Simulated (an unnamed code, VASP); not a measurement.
# Sn: VASP beside the unnamed code

The input INCAR:

```
SYSTEM = Sn
PREC     = Accurate       ! precision mode
ENCUT    = 520            ! plane-wave cutoff, eV
EDIFF    = 1E-6           ! SCF threshold, eV
ISMEAR   = 0              ! smearing method
SIGMA    = 0.01           ! smearing width, eV
LREAL    = .FALSE.        ! projectors in reciprocal space
LASPH    = .TRUE.         ! aspherical terms in the spheres
NELM     = 100            ! most SCF steps
ALGO     = Normal         ! electronic algorithm
ISIF     = 2              ! what is computed and relaxed
LWAVE    = .FALSE.        ! write WAVECAR
LCHARG   = .TRUE.         ! write CHGCAR
LELF     = .TRUE.         ! ELF
LVHAR    = .TRUE.       
NBANDS   = 21             ! bands
```

The input KPOINTS:

```
Automatic mesh
0
G
  9 9 9
  0 0 0
```

POSCAR

```
Sn
1.0
    0.0000000000      3.2380799619      3.2380799619
    3.2380799619      0.0000000000      3.2380799619
    3.2380799619      3.2380799619      0.0000000000
Sn
2
Direct
    0.5000000000      0.5000000000      0.5000000000
    0.7500000000      0.7500000000      0.7500000000
```

Input for the unnamed code:

```yaml
crystal:
  lattice:
    - [0.0, 3.2380799619, 3.2380799619]
    - [3.2380799619, 0.0, 3.2380799619]
    - [3.2380799619, 3.2380799619, 0.0]
  atoms:
    - { symbol: Sn, position: [0.5, 0.5, 0.5] }
    - { symbol: Sn, position: [0.75, 0.75, 0.75] }
hamiltonian:
  xc: lda
  pseudopotentials:
    kind: paw
    paw:
      Sn: "pseudopotentials/Sn.paw"
basis:
  ecutwfc: 420
  fft_grid_basis: typed
kpoints:
  mp_grid: { grid: [9, 9, 9], shift: [0, 0, 0] }
magnetization:
  spin_polarized: false
scf:
  occupations: { method: gaussian, width: 0.01 }
  lower_state_search: "off"
output:
  stress: true
  write_density: true
  write_potential: true
  elf: true
  volumetric_format: npy
```

Alike in both runs: task single point; functional LDA; k mesh 9 × 9 × 9; occupations gaussian, width 0.01 eV; no spin polarisation.

|  | VASP | unnamed code |
| --- | --- | --- |
| version | VASP 6.6.1 | unnamed code |
| potentials or method | VASP PAW LDA potentials, release 64 (Sn_d), cutoff 520 eV | plane waves (420 eV) with PAW, scalar-relativistic |
| valence electrons in the cell | 28 | 28 |

|  | VASP | unnamed code | unnamed code less VASP |
| --- | --- | --- | --- |
| pressure (GPa) | -0.1 | -0.1 | -0.02 |

LDA's correlation is that of Perdew and Zunger in VASP and of Perdew and Wang (1992) in the unnamed code.

Time and hardware:

|  | VASP | unnamed code |
| --- | --- | --- |
| wall time | not given | 0.84 s |
| run on | 1 core | 2 threads |
| processor | Intel Xeon Platinum 8488C (Sapphire Rapids) | Intel Xeon 6975P-C (Granite Rapids) |
| launch command | `mpirun -np 1 vasp_std > vasp.out` | `dft run input.yaml --threads 2 --pin off --max-ram 5120MiB --backend cpu --events-out ev --progress --plain --runs-dir out` |

Each time is that of a single run on a host shared with other jobs, which can slow it. A run may also have computed things that aren't shown. The unnamed code was a development build.
